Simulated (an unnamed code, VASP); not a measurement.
## One calculation of MnS, two programs

```
CELL_PARAMETERS angstrom
0.00000 2.61225 2.61225
2.61225 0.00000 2.61225
2.61225 2.61225 0.00000
ATOMIC_POSITIONS crystal
Mn 0.00000 0.00000 0.00000
S 0.50000 0.50000 0.50000
```

Alike in both runs: task electric field gradients; functional r2SCAN; k mesh 14 × 14 × 14; occupations fermi-dirac, width 0.03 eV; collinear spin.

|  | VASP | unnamed code |
| --- | --- | --- |
| version | VASP 6.6.1 | unnamed code |
| potentials or method | VASP PAW PBE potentials, release 64 (Mn_pv, S) | PAW with the unnamed code's default frozen-core files, scalar-relativistic |
| plane-wave cutoff (eV) | 520 | 500 |
| valence electrons in the cell | 19 | 21 |

```csv
,VASP,unnamed code,unnamed code less VASP
pressure (GPa),-0.1,-0.1,0.00
net moment per atom (μB),2.50,2.49,0.000
size of the moment on the site where the two differ most (μB),0.14,0.18,+0.046
```

VASP's potentials were made for PBE, not for r2SCAN. Site moments also hang on the region over which each program counts them. VASP's potentials hold 19 valence electrons a cell and the unnamed code's 21, so a difference there can come from the potentials and not from the codes. The unnamed code's warnings: stability check not made.
